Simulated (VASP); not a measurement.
# Be3Te (I4_1/amd) in VASP: single point with PBE

Aim: the single point of Be3Te with PBE.

Everything below comes from runs of VASP 6.6.1. Logs are shortened: lines on timing, memory, paths and dates and some standing lists are left out, and cuts for length are marked.

### 1 The cell of the first run

It takes space group I4_1/amd (No. 141, tetragonal). The conventional cell has a = 8.596 Å, b = 8.596 Å, c = 5.390 Å, α = 90.00°, β = 90.00°, γ = 90.00°. Be (site symmetry 2/m) has 2 Te at 2.25 Å and 2 Be at 2.95 Å within 3.0 Å. Be (site symmetry -4m2) has 2 Te at 2.69 Å and 4 Be at 2.95 Å within 3.6 Å. Te (site symmetry -4m2) has 6 Be at 2.25 to 2.69 Å within 3.0 Å.

The cell was generated, and may not be a known phase.

### 2 Single point, PBE

The input, INCAR:

```
PREC = Accurate
ENCUT = 600
EDIFF = 1E-6
ISMEAR = 0
SIGMA = 0.2
LREAL = False
LASPH = True
NELM = 120
ALGO = Normal
ISIF = 2
LWAVE = False
LCHARG = False
GGA = PE
NBANDS = 22
GGA_COMPAT = False
```

The input, KPOINTS:

```
Automatic mesh
0
Gamma
  4 4 4
```

The input, POSCAR:

```
Be3Te
1.0
   -4.2979267486      4.2979267486      2.6949256629
    4.2979267486     -4.2979267486      2.6949256629
    4.2979267486      4.2979267486     -2.6949256629
Be Te
6 2
Direct
    0.3750000000      0.1250000000      0.2500000000
    0.8750000000      0.1250000000      0.7500000000
    0.8750000000      0.1250000000      0.2500000000
    0.8750000000      0.6250000000      0.7500000000
    0.2500000000      0.7500000000      0.5000000000
    0.5000000000      0.5000000000      0.0000000000
    0.7500000000      0.2500000000      0.5000000000
    0.0000000000      0.0000000000      0.0000000000
```

Potentials or basis: VASP PAW PBE potentials, release 64 (Be, Te).

Run with:

```
$ cat potpaw_PBE.64/Be/POTCAR potpaw_PBE.64/Te/POTCAR > POTCAR
$ mpirun -np 1 vasp_std > vasp.out
```

OUTCAR:

```text
PREC = Accurate
   ENCUT = 600
   EDIFF = 1E-6
   ISMEAR = 0
   LREAL = False
   LASPH = True
   NELM = 120
   ISIF = 2
   GGA = PE

 ion  position               nearest neighbor table
   1  0.375  0.125  0.250-   7 2.25   8 2.25
   2  0.875  0.125  0.750-   7 2.25   8 2.25
   3  0.875  0.125  0.250-   7 2.25   8 2.25
   4  0.875  0.625  0.750-   7 2.25   8 2.25
   5  0.250  0.750  0.500-   7 2.69   7 2.69
   6  0.500  0.500  0.000-   8 2.69   8 2.69
   7  0.750  0.250  0.500-   1 2.25   2 2.25   3 2.25   4 2.25   5 2.69   5 2.69
   8  0.000  0.000  0.000-   1 2.25   2 2.25   3 2.25   4 2.25   6 2.69   6 2.69

  LATTYP: Found a body centered tetragonal cell.
 ALAT       =     8.5958534972
 C/A-ratio  =     0.6270292214

  Lattice vectors:

 A1 = (  -4.2979267486,   4.2979267486,   2.6949256629)
 A2 = (   4.2979267486,  -4.2979267486,   2.6949256629)
 A3 = (   4.2979267486,   4.2979267486,  -2.6949256629)

Analysis of symmetry for initial positions (statically):
=====================================================================
 Subroutine PRICEL returns:
 Original cell was already a primitive cell.

 Routine SETGRP: Setting up the symmetry group for a
 body centered tetragonal supercell.

 Subroutine GETGRP returns: Found 16 space group operations
 (whereof  8 operations were pure point group operations)
 out of a pool of 16 trial point group operations.

The static configuration has the point symmetry D_2d.
 The point group associated with its full space group is D_4h.

Analysis of symmetry for dynamics (positions and initial velocities):
=====================================================================
 Subroutine PRICEL returns:
 Original cell was already a primitive cell.

 Routine SETGRP: Setting up the symmetry group for a
 body centered tetragonal supercell.

 Subroutine GETGRP returns: Found 16 space group operations
 (whereof  8 operations were pure point group operations)
 out of a pool of 16 trial point group operations.

The dynamic configuration has the point symmetry D_2d.
 The point group associated with its full space group is D_4h.

 Subroutine INISYM returns: Found 16 space group operations
 (whereof  8 operations are pure point group operations),
 and found     1 'primitive' translations

----------------------------------------------------------------------------------------

                                     Primitive cell

  volume of cell :     199.1245

  direct lattice vectors                    reciprocal lattice vectors
    -4.297926749  4.297926749  2.694925663     0.000000000  0.116335161  0.185533875
     4.297926749 -4.297926749  2.694925663     0.116335161  0.000000000  0.185533875
     4.297926749  4.297926749 -2.694925663     0.116335161  0.116335161  0.000000000

  length of vectors
     6.648832454  6.648832454  6.648832454     0.218990156  0.218990156  0.164522762

  position of ions in fractional coordinates (direct lattice)
     0.375000000  0.125000000  0.250000000
     0.875000000  0.125000000  0.750000000
     0.875000000  0.125000000  0.250000000
     0.875000000  0.625000000  0.750000000
     0.250000000  0.750000000  0.500000000
     0.500000000  0.500000000  0.000000000
     0.750000000  0.250000000  0.500000000
     0.000000000  0.000000000  0.000000000

  ion indices of the primitive-cell ions
   primitive index   ion index
                 1           1
                 2           2
                 3           3
                 4           4
                 5           5
                 6           6
                 7           7
                 8           8

----------------------------------------------------------------------------------------

 KPOINTS: Automatic mesh

Automatic generation of k-mesh.
 Grid dimensions read from file:
 generate k-points for:    4    4    4

 Generating k-lattice:

  Cartesian coordinates                     Fractional coordinates (reciprocal lattice)
     0.000000000  0.029083790  0.046383469     0.250000000  0.000000000  0.000000000
     0.029083790  0.000000000  0.046383469     0.000000000  0.250000000  0.000000000
     0.029083790  0.029083790  0.000000000     0.000000000  0.000000000  0.250000000

  Length of vectors
     0.054747539  0.054747539  0.041130691

  Shift w.r.t. Gamma in fractional coordinates (k-lattice)
     0.000000000  0.000000000  0.000000000

 Subroutine IBZKPT returns following result:
 ===========================================

 Found     13 irreducible k-points:

 Following reciprocal coordinates:
            Coordinates               Weight
  0.000000  0.000000  0.000000      1.000000
  0.250000  0.000000 -0.000000      8.000000
  0.500000  0.000000 -0.000000      4.000000
  0.250000  0.250000 -0.000000      8.000000
  0.500000  0.250000 -0.000000     16.000000
 -0.250000  0.250000  0.000000      4.000000
  0.500000  0.500000 -0.000000      2.000000
  0.250000  0.250000  0.250000      2.000000
 -0.250000  0.250000  0.250000      4.000000
  0.500000  0.500000  0.250000      4.000000
 -0.250000  0.500000  0.250000      8.000000
 -0.250000 -0.250000  0.250000      2.000000
  0.500000  0.500000  0.500000      1.000000
   k-points           NKPTS =     13   k-points in BZ     NKDIM =     13   number of bands    NBANDS=     22
   number of dos      NEDOS =    301   number of ions     NIONS =      8
   total plane-waves  NPLWV = 157464
   dimension x,y,z NGX =    54 NGY =   54 NGZ =   54
   dimension x,y,z NGXF=   108 NGYF=  108 NGZF=  108
   ions per type =               6   2
   NGX,Y,Z   is equivalent  to a cutoff of  13.50, 13.50, 13.50 a.u.
   NGXF,Y,Z  is equivalent  to a cutoff of  27.00, 27.00, 27.00 a.u.
 SYSTEM =  unknown system
   PREC   = accura    normal or accurate (medium, high low for compatibility)
   ISTART =      0    job   : 0-new  1-cont  2-samecut
   ICHARG =      2    charge: 1-file 2-atom 10-const
   ISPIN  =      1    spin polarized calculation?
   LNONCOLLINEAR =      F non collinear calculations
   LSORBIT =      F    spin-orbit coupling
   LASPH  =      T    aspherical Exc in radial PAW
   ENCUT  =  600.0 eV  44.10 Ry    6.64 a.u.  13.28 13.28 13.28*2*pi/ulx,y,z
   NELM   =    120;   NELMIN=  2; NELMDL= -5     # of ELM steps
   EDIFF  = 0.1E-05   stopping-criterion for ELM
   LREAL  =      F    real-space projection
   EDIFFG = 0.1E-04   stopping-criterion for IOM
   NSW    =      0    number of steps for IOM
   IBRION =     -1    ionic relax: 0-MD 1-quasi-New 2-CG
   NFREE  =      0    steps in history (QN), initial steepest desc. (CG)
   ISIF   =      2    stress and relaxation
   ISYM   =      2    0-nonsym 1-usesym 2-fastsym
   POTIM  = 0.5000    time-step for ionic-motion
   TEBEG  =    0.0;   TEEND  =   0.0 temperature during run
   PSTRESS=    0.0 pullay stress
   NELECT =      24.0000    total number of electrons
   NUPDOWN=      -1.0000    fix difference up-down
   EMIN   =  10.00;   EMAX   =-10.00  energy-range for DOS
   EFERMI =   0.00;   METHOD = LEGACY
   ISMEAR =     0;   SIGMA  =   0.20  broadening in eV -4-tet -1-fermi 0-gaus
   EFERMI_NEDOS =   21; number of points for ismear=-14 and -15
   IALGO  =     38    algorithm
   IMIX   =      4    mixing-type and parameters
     AMIX     =   0.40;   BMIX     =  1.00
     AMIX_MAG =   1.60;   BMIX_MAG =  1.00
  volume/ion in A,a.u.               =      24.89       167.97
  Fermi-wavevector in a.u.,A,eV,Ry     =   0.808668  1.528161  8.897450  0.653944
  Thomas-Fermi vector in A             =   1.917516
   LORBIT       =      0    0 simple, 1 ext, 2 COOP (PROOUT), +10 PAW based schemes
   GGA     = PE    functional components
   LHFCALC =     F    Hartree Fock is set to
   AEXX    =    0.0000 exact exchange contribution
   IVDW    =     0    specifies the selected vdW correction
   LEPSILON=     F    determine dielectric tensor
   LRPA    =     F    only Hartree local field effects (RPA)
 non-spin polarized calculation
 Gauss-broadening in eV      SIGMA  =   0.20
  energy-cutoff  :      600.00
  volume of cell :      199.12
 maximum number of plane-waves:      6691
 NGX is ok and might be reduce to    54

 number of electron      23.9999999 magnetization

 Free energy of the ion-electron system (eV)
  ---------------------------------------------------
  ext. energy  EPLUGINS =         0.00000000
  ---------------------------------------------------
  free energy    TOTEN  =       -15.42976727 eV

  energy without entropy =      -15.31303593  energy(sigma->0) =      -15.37140160

 E-fermi :   2.8247     XC(G=0):  -7.7593

 val. band max:        2.8167204126   @ k =   0.2500   0.2500  -0.0000
 cond. band min:       2.8504194722   @ k =   0.0000   0.0000   0.0000
 fundamental gap:      0.0336990595
 Fermi energy:         2.8247169163

 k-point     1 :       0.0000    0.0000    0.0000
  band No.  band energies     occupation
      1     -10.9383      2.00000
      2     -10.7079      2.00000
      3      -3.6501      2.00000
      4      -3.6501      2.00000
      5      -2.8214      2.00000
      6      -2.8214      2.00000
[... 14 lines left out ...]
     21       6.8443      0.00000
     22       6.8443      0.00000

 k-point     2 :       0.2500    0.0000   -0.0000
  band No.  band energies     occupation
      1     -10.8931      2.00000
      2     -10.7227      2.00000
      3      -3.6737      2.00000
      4      -3.5588      2.00000
      5      -3.1663      2.00000
      6      -2.9234      2.00000
[... 14 lines left out ...]
     21       6.5350      0.00000
     22       6.5800      0.00000
[... 248 lines left out ...]
     21       6.1076      0.00000
     22       6.1076      0.00000

 k-point    13 :       0.5000    0.5000    0.5000
  band No.  band energies     occupation
      1     -10.8123      2.00000
      2     -10.8123      2.00000
      3      -4.0374      2.00000
      4      -4.0374      2.00000
      5      -2.5617      2.00000
      6      -2.5617      2.00000
[... 14 lines left out ...]
     21       6.2771      0.00000
     22       6.2771      0.00000

------------------------ aborting loop because EDIFF is reached ----------------------------------------

  FORCE on cell =-STRESS in cart. coord.  units (eV):
  Direction    XX          YY          ZZ          XY          YZ          ZX
  --------------------------------------------------------------------------------------
  -------------------------------------------------------------------------------------
  Total        0.5469355      0.5469355      0.1265988      0.0000000      0.0000000     -0.0000000
  in kB        4.4007016      4.4007016      1.0186272      0.0000000      0.0000000     -0.0000000
  external PRESSURE =       3.2733435 kB  Pullay stress =       0.0000000 kB

 VOLUME and BASIS-vectors are now :
 -----------------------------------------------------------------------------
  energy-cutoff  :      600.00
  volume of cell :      199.12
      direct lattice vectors                 reciprocal lattice vectors
    -4.297926749  4.297926749  2.694925663     0.000000000  0.116335161  0.185533875
     4.297926749 -4.297926749  2.694925663     0.116335161  0.000000000  0.185533875
     4.297926749  4.297926749 -2.694925663     0.116335161  0.116335161  0.000000000

 POSITION                                       TOTAL-FORCE (eV/Angst)
 -----------------------------------------------------------------------------------
      0.00000      2.14896      0.67373         0.000000     -0.000000      0.000000
     -0.00000      6.44689      0.67373         0.000000     -0.000000      0.000000
     -2.14896      4.29793      2.02119         0.000000     -0.000000      0.000000
      2.14896      4.29793      2.02119         0.000000     -0.000000      0.000000
      4.29793      0.00000      1.34746         0.000000     -0.000000      0.000000
      0.00000      0.00000      2.69493         0.000000     -0.000000      0.000000
      0.00000      4.29793      1.34746         0.000000      0.000000      0.000000
      0.00000      0.00000      0.00000        -0.000000     -0.000000     -0.000000
 -----------------------------------------------------------------------------------
    total drift:                               -0.000000     -0.000000      0.000000

  FREE ENERGIE OF THE ION-ELECTRON SYSTEM (eV)
  ---------------------------------------------------
  free  energy   TOTEN  =       -15.4297672706 eV

  energy  without entropy=      -15.3130359327  energy(sigma->0) =      -15.37140160
```

Wall time 2.2 min (1 thread of Intel Xeon 8481C, shared host); peak memory 0.39 GiB.

What came out:

- Free energy: -15.4298 eV
- Pressure: 0.3 GPa
- Band gap on the k mesh: zero (bands 12 and 13 overlap by 0.98 eV)

Levels at points of the mesh, in eV from the Fermi level:
```tsv
k point	band 8	band 9	band 10	band 11	band 12	band 13	band 14	band 15
(0.00, 0.00, 0.00)	-5.24	-2.22	-1.89	-1.43	0.03	0.03	0.33	0.33
(0.50, 0.00, 0.00)	-5.54	-1.37	-0.85	-0.68	0.19	0.46	0.73	1.07
(0.50, 0.50, 0.00)	-5.24	-1.85	-1.85	0.12	0.12	0.17	0.17	0.61
(0.50, 0.50, 0.50)	-5.37	-2.01	-2.01	0.44	0.44	0.71	0.71	1.15
```

Caveat: spin-orbit coupling is left out, which moves the levels of the heavy elements.

The gap in the log of VASP goes by the Fermi energy; the results here count the filled bands.